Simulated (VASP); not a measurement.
# Pb (Pm-3m) in VASP: a series of runs

Pb is run at these levels: PBEsol; tasks: relaxation of cell and atoms, single point.

All numbers are computed with VASP 6.6.1; they aren't measurements. Logs are shortened: lines on timing, memory, paths and dates and some standing lists are left out, and cuts for length are marked.

## 1. The cell of the first run

Symmetry: Pm-3m, No. 221, cubic system. The conventional cell has a = 2.927 Å, b = 2.927 Å, c = 2.927 Å, α = 90.00°, β = 90.00°, γ = 90.00°. Pb (site symmetry m-3m) has 6 Pb at 2.93 Å within 3.9 Å.

This isn't the form of Pb at room conditions, which is fcc.

## 2. Relaxation of cell and atoms, PBEsol, target pressure 20 GPa, at which the enthalpy is minimised

The input, INCAR:

```
SYSTEM = Pb
PREC = Accurate ; ENCUT = 500
EDIFF = 1E-7 ; ISMEAR = -1
SIGMA = 0.05 ; LREAL = .FALSE.
LASPH = .TRUE. ; NELM = 120
ALGO = Normal ; ISIF = 3
LWAVE = .FALSE. ; LCHARG = .FALSE.
GGA = PS ; IBRION = 2
NSW = 32 ; EDIFFG = -0.005
PSTRESS = 200.0 ; GGA_COMPAT = .FALSE.
NELMIN = 4
```

The input, KPOINTS:

```
regular mesh
0
G
  13 13 13
  0 0 0
```

The input, POSCAR:

```
Pb
1.0
    2.9273543808      0.0000000000      0.0000000000
    0.0000000000      2.9273543808      0.0000000000
    0.0000000000      0.0000000000      2.9273543808
Pb
1
Direct
    0.0000000000      0.0000000000      0.0000000000
```

Potentials or basis: VASP PAW PBE potentials, release 64 (Pb_d).

Run with:

```
$ cat potpaw_PBE.64/Pb_d/POTCAR > POTCAR
$ mpirun -np 1 vasp_std > vasp.out
```

OUTCAR:

```text
SYSTEM = Pb
   PREC = Accurate
   ENCUT = 500
   EDIFF = 1E-7
   ISMEAR = -1
   LREAL = .FALSE.
   LASPH = .TRUE.
   NELM = 120
   ISIF = 3
   GGA = PS
   IBRION = 2
   NSW = 32
   EDIFFG = -0.005
   PSTRESS = 200.0
   NELMIN = 4

 ion  position               nearest neighbor table
   1  0.000  0.000  0.000-

  LATTYP: Found a simple cubic cell.
 ALAT       =     2.9273543808

  Lattice vectors:

 A1 = (   2.9273543808,   0.0000000000,   0.0000000000)
 A2 = (   0.0000000000,   2.9273543808,   0.0000000000)
 A3 = (   0.0000000000,   0.0000000000,   2.9273543808)

Analysis of symmetry for initial positions (statically):
=====================================================================
 Subroutine PRICEL returns:
 Original cell was already a primitive cell.

 Routine SETGRP: Setting up the symmetry group for a
 simple cubic supercell.

 Subroutine GETGRP returns: Found 48 space group operations
 (whereof 48 operations were pure point group operations)
 out of a pool of 48 trial point group operations.

The static configuration has the point symmetry O_h .

Analysis of symmetry for dynamics (positions and initial velocities):
=====================================================================
 Subroutine PRICEL returns:
 Original cell was already a primitive cell.

 Routine SETGRP: Setting up the symmetry group for a
 simple cubic supercell.

 Subroutine GETGRP returns: Found 48 space group operations
 (whereof 48 operations were pure point group operations)
 out of a pool of 48 trial point group operations.

The dynamic configuration has the point symmetry O_h .

 Subroutine INISYM returns: Found 48 space group operations
 (whereof 48 operations are pure point group operations),
 and found     1 'primitive' translations

----------------------------------------------------------------------------------------

                                     Primitive cell

  volume of cell :      25.0857

  direct lattice vectors                    reciprocal lattice vectors
     2.927354381  0.000000000  0.000000000     0.341605378  0.000000000  0.000000000
     0.000000000  2.927354381  0.000000000     0.000000000  0.341605378  0.000000000
     0.000000000  0.000000000  2.927354381     0.000000000  0.000000000  0.341605378

  length of vectors
     2.927354381  2.927354381  2.927354381     0.341605378  0.341605378  0.341605378

  position of ions in fractional coordinates (direct lattice)
     0.000000000  0.000000000  0.000000000

  ion indices of the primitive-cell ions
   primitive index   ion index
                 1           1

----------------------------------------------------------------------------------------

 KPOINTS: regular mesh

Automatic generation of k-mesh.
 Grid dimensions read from file:
 generate k-points for:   13   13   13

 Generating k-lattice:

  Cartesian coordinates                     Fractional coordinates (reciprocal lattice)
     0.026277337  0.000000000  0.000000000     0.076923077  0.000000000  0.000000000
     0.000000000  0.026277337  0.000000000     0.000000000  0.076923077  0.000000000
     0.000000000  0.000000000  0.026277337     0.000000000  0.000000000  0.076923077

  Length of vectors
     0.026277337  0.026277337  0.026277337

  Shift w.r.t. Gamma in fractional coordinates (k-lattice)
     0.000000000  0.000000000  0.000000000

 Subroutine IBZKPT returns following result:
 ===========================================

 Found     84 irreducible k-points:

 Following reciprocal coordinates:
            Coordinates               Weight
  0.000000  0.000000  0.000000      1.000000
  0.076923  0.000000  0.000000      6.000000
  0.153846  0.000000  0.000000      6.000000
  0.230769  0.000000  0.000000      6.000000
  0.307692  0.000000  0.000000      6.000000
  0.384615  0.000000  0.000000      6.000000
[... 16 lines left out ...]
  0.307692  0.307692  0.000000     12.000000
  0.384615  0.307692  0.000000     24.000000
 [... further k-points ...]
   k-points           NKPTS =     84   k-points in BZ     NKDIM =     84   number of bands    NBANDS=     11
   number of dos      NEDOS =    301   number of ions     NIONS =      1
   total plane-waves  NPLWV =  13824
   dimension x,y,z NGX =    24 NGY =   24 NGZ =   24
   dimension x,y,z NGXF=    48 NGYF=   48 NGZF=   48
   ions per type =               1
   NGX,Y,Z   is equivalent  to a cutoff of  13.63, 13.63, 13.63 a.u.
   NGXF,Y,Z  is equivalent  to a cutoff of  27.26, 27.26, 27.26 a.u.
 SYSTEM =  Pb
   PREC   = accura    normal or accurate (medium, high low for compatibility)
   ISTART =      0    job   : 0-new  1-cont  2-samecut
   ICHARG =      2    charge: 1-file 2-atom 10-const
   ISPIN  =      1    spin polarized calculation?
   LNONCOLLINEAR =      F non collinear calculations
   LSORBIT =      F    spin-orbit coupling
   LASPH  =      T    aspherical Exc in radial PAW
   ENCUT  =  500.0 eV  36.75 Ry    6.06 a.u.   5.34  5.34  5.34*2*pi/ulx,y,z
   NELM   =    120;   NELMIN=  4; NELMDL= -5     # of ELM steps
   EDIFF  = 0.1E-06   stopping-criterion for ELM
   LREAL  =      F    real-space projection
   EDIFFG = -.5E-02   stopping-criterion for IOM
   NSW    =     32    number of steps for IOM
   IBRION =      2    ionic relax: 0-MD 1-quasi-New 2-CG
   NFREE  =      1    steps in history (QN), initial steepest desc. (CG)
   ISIF   =      3    stress and relaxation
   ISYM   =      2    0-nonsym 1-usesym 2-fastsym
   POTIM  = 0.5000    time-step for ionic-motion
   TEBEG  =    0.0;   TEEND  =   0.0 temperature during run
   PSTRESS=  200.0 pullay stress
   NELECT =      14.0000    total number of electrons
   NUPDOWN=      -1.0000    fix difference up-down
   EMIN   =  10.00;   EMAX   =-10.00  energy-range for DOS
   EFERMI =   0.00;   METHOD = LEGACY
   ISMEAR =    -1;   SIGMA  =   0.05  broadening in eV -4-tet -1-fermi 0-gaus
   EFERMI_NEDOS =   21; number of points for ismear=-14 and -15
   IALGO  =     38    algorithm
   IMIX   =      4    mixing-type and parameters
     AMIX     =   0.40;   BMIX     =  1.00
     AMIX_MAG =   1.60;   BMIX_MAG =  1.00
  volume/ion in A,a.u.               =      25.09       169.29
  Fermi-wavevector in a.u.,A,eV,Ry     =   1.347852  2.547071 24.717772  1.816705
  Thomas-Fermi vector in A             =   2.475569
   LORBIT       =      0    0 simple, 1 ext, 2 COOP (PROOUT), +10 PAW based schemes
   GGA     = PS    functional components
   LHFCALC =     F    Hartree Fock is set to
   AEXX    =    0.0000 exact exchange contribution
   IVDW    =     0    specifies the selected vdW correction
   LEPSILON=     F    determine dielectric tensor
   LRPA    =     F    only Hartree local field effects (RPA)
 conjugate gradient relaxation of ions
 non-spin polarized calculation
  energy-cutoff  :      500.00
  volume of cell :       25.09
 maximum number of plane-waves:       655
 NGX is ok and might be reduce to    24

--------------------------------------- Ionic step        1  -------------------------------------------

 number of electron      13.9999995 magnetization

 Free energy of the ion-electron system (eV)
  ---------------------------------------------------
  ext. energy  EPLUGINS =         0.00000000
  ---------------------------------------------------
  free energy    TOTEN  =        -3.46127022 eV

  energy without entropy =       -3.45761470  energy(sigma->0) =       -3.45944246

------------------------ aborting loop because EDIFF is reached ----------------------------------------

  FORCE on cell =-STRESS in cart. coord.  units (eV):
  Direction    XX          YY          ZZ          XY          YZ          ZX
  --------------------------------------------------------------------------------------
  -------------------------------------------------------------------------------------
  Total        3.1177690      3.1177690      3.1177690      0.0000000     -0.0000000     -0.0000000
  in kB      199.1262990    199.1262990    199.1262990      0.0000000     -0.0000000     -0.0000000
  external PRESSURE =      -0.8737010 kB  Pullay stress =     200.0000000 kB
[... 59 lines left out ...]
  enthalpy is  TOTEN    =        -0.3298098286 eV   P V=        3.1252531144

--------------------------------------- Ionic step        3  -------------------------------------------

 number of electron      13.9999996 magnetization

 Free energy of the ion-electron system (eV)
  ---------------------------------------------------
  ext. energy  EPLUGINS =         0.00000000
  ---------------------------------------------------
  free energy    TOTEN  =        -3.45902135 eV

  energy without entropy =       -3.45536714  energy(sigma->0) =       -3.45719424

 E-fermi :   9.3381     XC(G=0): -11.1915

 val. band max:        9.3369210169   @ k =   0.3077   0.3077   0.0769
 cond. band min:       9.3609176626   @ k =   0.2308   0.0000   0.0000
 fundamental gap:      0.0239966457
 Fermi energy:         9.3381398581

 k-point     1 :       0.0000    0.0000    0.0000
  band No.  band energies     occupation
      1      -8.6564      2.00000
      2      -8.6564      2.00000
      3      -7.3724      2.00000
      4      -7.3724      2.00000
      5      -7.3724      2.00000
      6      -4.1575      2.00000
      7      15.2405      0.00000
      8      15.2405      0.00000
      9      15.2405      0.00000
     10      19.2247      0.00000
     11      20.3444      0.00000
[... 309 lines left out ...]
 k-point    24 :       0.3846    0.3077    0.0000
  band No.  band energies     occupation
      1      -8.3031      2.00000
      2      -8.0593      2.00000
      3      -7.6582      2.00000
      4      -7.5819      2.00000
      5      -7.4366      2.00000
      6       0.3987      2.00000
      7       6.9054      2.00000
      8       9.7387      0.00066
      9      15.9148      0.00000
     10      20.3228      0.00000
     11      21.7368      0.00000

 [... further k-points ...]

------------------------ aborting loop because EDIFF is reached ----------------------------------------

  FORCE on cell =-STRESS in cart. coord.  units (eV):
  Direction    XX          YY          ZZ          XY          YZ          ZX
  --------------------------------------------------------------------------------------
  -------------------------------------------------------------------------------------
  Total        3.1302362      3.1302362      3.1302362     -0.0000000     -0.0000000     -0.0000000
  in kB      200.0665519    200.0665519    200.0665519     -0.0000000     -0.0000000     -0.0000000
  external PRESSURE =       0.0665519 kB  Pullay stress =     200.0000000 kB
[... 16 lines left out ...]
  FREE ENERGIE OF THE ION-ELECTRON SYSTEM (eV)
  ---------------------------------------------------
  free  energy   TOTEN  =        -3.4590213481 eV

  energy  without entropy=       -3.4553671394  energy(sigma->0) =       -3.45719424

  enthalpy is  TOTEN    =        -0.3298263871 eV   P V=        3.1291949610

 reached required accuracy - stopping structural energy minimisation
```

Run time: 24 s. Hardware: 1 thread of Intel Xeon 8481C, shared host; peak memory 0.16 GiB.

Results:

```
Free energy                                                : -3.4590 eV
Relaxed volume                                             : 25.07 Å³/atom
Relaxed cell                                               : a = 2.927 Å, b = 2.927 Å, c = 2.927 Å, α = 90.00°, β = 90.00°, γ = 90.00°
Space group after relaxing (to 0.1 Å)                      : Pm-3m (No. 221)
Energy change on relaxing (the run minimises the enthalpy) : +2.2 meV/atom
Ionic steps                                                : 3
Pressure after relaxing                                    : 20.0 GPa
Band gap on the k mesh                                     : zero (bands 7 and 8 overlap by 8.39 eV)
```

Step by step:
| step | energy change (eV) | largest force (eV/Å) | pressure (GPa) | volume (Å³) |
| --- | --- | --- | --- | --- |
| 1 | 0.0000 | 0.0000 | 19.91 | 25.09 |
| 2 | 0.0062 | 0.0000 | 20.17 | 25.04 |
| 3 | 0.0022 | 0.0000 | 20.01 | 25.07 |

Final structure:
```cif
data_structure
_symmetry_space_group_name_H-M 'P 1'
_symmetry_Int_Tables_number 1
_cell_length_a 2.9267
_cell_length_b 2.9267
_cell_length_c 2.9267
_cell_angle_alpha 90.000
_cell_angle_beta 90.000
_cell_angle_gamma 90.000
_cell_volume 25.07
loop_
_atom_site_label
_atom_site_type_symbol
_atom_site_fract_x
_atom_site_fract_y
_atom_site_fract_z
_atom_site_occupancy
Pb1 Pb 0.00000 0.00000 0.00000 1
```

Caveat: the cell is relaxed towards a set pressure, so the run minimises the enthalpy, not the energy; the PAW data sets were made with another functional, which shifts forces and pressure a little; spin-orbit coupling is left out, which moves the levels of the heavy elements.

## 3. Relaxation of cell and atoms, PBEsol, target pressure 20 GPa, at which the enthalpy is minimised

This run uses another cell than the first one, of 24.78 Å³/atom.

The input, INCAR:

```
PREC = Accurate ; ENCUT = 500
EDIFF = 1E-7 ; ISMEAR = -1
SIGMA = 0.05 ; LREAL = False
LASPH = True ; NELM = 120
ALGO = Normal ; ISIF = 3
LWAVE = False ; LCHARG = False
GGA = PS ; IBRION = 2
NSW = 60 ; EDIFFG = -0.005
PSTRESS = 200.0 ; GGA_COMPAT = False
NELMIN = 4
```

The input, KPOINTS:

```
Automatic mesh
0
Gamma
  13 13 13
```

The input, POSCAR:

```
Pb
1.0
    2.9152983262      0.0000000000      0.0000000000
    0.0000000000      2.9152983262      0.0000000000
    0.0000000000      0.0000000000      2.9152983262
Pb
1
Direct
    0.0000000000      0.0000000000      0.0000000000
```

Potentials or basis: VASP PAW PBE potentials, release 64 (Pb_d).

Run with:

```
$ cat potpaw_PBE.64/Pb_d/POTCAR > POTCAR
$ mpirun -np 1 vasp_std > vasp.out
```

Wall time 25 s (1 thread of Intel Xeon 8481C, shared host); peak memory 0.16 GiB.

It converged, with:

| Property | Result |
| --- | --- |
| Free energy | -3.4593 eV |
| Relaxed volume | 25.07 Å³/atom |
| Relaxed cell | a = 2.927 Å, b = 2.927 Å, c = 2.927 Å, α = 90.00°, β = 90.00°, γ = 90.00° |
| Space group after relaxing (to 0.1 Å) | Pm-3m (No. 221) |
| Energy change on relaxing (the run minimises the enthalpy) | -38.1 meV/atom |
| Ionic steps | 3 |
| Pressure after relaxing | 20.0 GPa |
| Band gap on the k mesh | zero (bands 7 and 8 overlap by 8.39 eV) |

Step by step:
```tsv
step	energy change (eV)	largest force (eV/Å)	pressure (GPa)	volume (Å³)
1	0.0000	0.0000	21.56	24.78
2	-0.1055	0.0000	17.14	25.65
3	-0.0381	0.0000	19.99	25.07
```

Final structure:
```yaml
crystal:
  lattice:
    - [2.92679, 0.00000, 0.00000]
    - [0.00000, 2.92679, 0.00000]
    - [0.00000, 0.00000, 2.92679]
  atoms:
    - { symbol: Pb, position: [0.00000, 0.00000, 0.00000] }
```

Levels at points of the mesh, in eV from the Fermi level:
```csv
k point,band 3,band 4,band 5,band 6,band 7,band 8,band 9,band 10,band 11
"(0.00, 0.00, 0.00)",-16.71,-16.71,-16.71,-13.49,5.90,5.90,5.90,9.89,11.01
```

Caveat: the cell is relaxed towards a set pressure, so the run minimises the enthalpy, not the energy; the PAW data sets were made with another functional, which shifts forces and pressure a little; spin-orbit coupling is left out, which moves the levels of the heavy elements.

(Continued in part 2 of 2.)

The gap in the log of VASP goes by the Fermi energy; the results here count the filled bands.